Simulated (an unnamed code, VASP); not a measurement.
# Si: VASP beside the unnamed code

```xyz
4
Lattice="3.8513 0.0000 0.0000 -1.9256 3.3353 0.0000 0.0000 0.0000 6.3650" Properties=species:S:1:pos:R:3 pbc="T T T"
Si    0.0000    2.2235    0.4006
Si    1.9256    1.1118    3.5831
Si    0.0000    2.2235    2.7820
Si    1.9256    1.1118    5.9645
```

Alike in both runs: functional PBE; k mesh 12 × 12 × 6; occupations gaussian, width 0.02 eV; no spin polarisation.

The unnamed code relaxed the structure, and its values are those at the end. VASP's run is a single point on that final structure, the one shown.

|  | VASP | unnamed code |
| --- | --- | --- |
| version | VASP 6.6.1 | unnamed code |
| potentials or method | VASP PAW PBE potentials, release 64 (Si) | scalar-relativistic, plane waves, PAW |
| plane-wave cutoff (eV) | 520 | 420 |
| valence electrons in the cell | 16 | 16 |

|  | VASP | unnamed code | unnamed code less VASP |
| --- | --- | --- | --- |
| gap on the k mesh at the Fermi level (eV) | 0.45 | 0.45 | -0.002 |
| least direct gap on the mesh (eV) | 0.99 | 0.99 | -0.004 |
| pressure (GPa) | -0.1 | 0.0 | +0.08 |

Time and hardware:

|  | VASP | unnamed code |
| --- | --- | --- |
| wall time | not given | 9.2 s |
| run on | 1 core | 2 threads |
| processor | Intel Xeon 6975P-C (Granite Rapids) | Arm Neoverse V2 |
| launch command | `mpirun -np 1 vasp_std > vasp.out` | `dft run input.yaml --threads 2 --pin off --max-ram 5120MiB --backend cpu --events-out ev --progress --plain --runs-dir out` |

Each run was timed once on a host shared with other jobs, which can slow it. The unnamed code's time covers its whole relaxation, of 4 steps. The unnamed code was a development build. These times show the scale of the cost.
